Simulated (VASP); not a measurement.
Wanted: the native input for a VASP 6.6.1 run.

| Item | Value |
| --- | --- |
| Task | relaxation of the atoms |
| Functional | LDA |
| Potentials or basis | VASP PAW LDA potentials, release 64 (S, Zr_sv) |
| Cutoff | 520 eV |
| k mesh | 7 × 7 × 1 |
| Occupations | gaussian, width 0.03 eV |
| Spin | no spin polarisation |
| Tolerance level | tight |
| Dipole correction | yes |
| Purpose | geometry |
| Further INCAR settings | ALGO = Normal; EDIFF = 1e-07; NELMDL = -8; IBRION = 2; EDIFFG = -0.002; NSW = 120; ISIF = 0 |

The structure of ZrS2 lies in POSCAR:

```
ZrS2
1.0
    3.6913825498      0.0000000000      0.0000000000
   -1.8456912749     -3.1968310632      0.0000000000
    0.0000000000      0.0000000000    -18.8744649004
S Zr
2 1
Direct
    1.0152250000      1.0114820000      0.4259140000
    0.3177490000      0.6528500000      0.5758970000
    0.6522490000      0.3388750000      0.4986650000
```

This cell differs from its parent crystal: atoms moved at random.

One way to write it, as run:

INCAR

```
SYSTEM = ZrS2
GGA = CA
LDIPOL = .True.
IDIPOL = 3
DIPOL = 0.5 0.5 0.500
ISMEAR = 0
SIGMA = 0.03
LWAVE = .False.
LCHARG = .False.
ISIF = 0
NSW = 120
PREC = Accurate
LASPH = .True.
LREAL = .False.
ALGO = Normal
EDIFF = 1E-7
NELM = 120
GGA_COMPAT = .False.
IBRION = 2
EDIFFG = -0.002
NELMIN = 4
ENCUT = 520
EFERMI = MIDGAP
NELMDL = -8
KPAR = 2
```

KPOINTS

```
Automatic mesh
0
Gamma
  7 7 1
  0 0 0
```

Potentials or basis: VASP PAW LDA potentials, release 64 (S, Zr_sv).

The run is started by

```sh
$ cat potpaw_LDA.64/S/POTCAR potpaw_LDA.64/Zr_sv/POTCAR > POTCAR
$ mpirun -np 2 vasp_std > vasp.out
```

It gave:

```json
{"Energy gained by relaxing": "15.4 meV/atom", "Ionic steps": "14", "Band gap on the k mesh": "1.26 eV (least direct gap 1.58 eV)"}
```

Caveat: the cell differs from its parent crystal (atoms moved at random).

Wall time 3.1 min on 2 MPI ranks on Intel(R) Xeon(R) 6975P-C (Granite Rapids), with other jobs on the host, peak memory 0.3 GiB a rank.
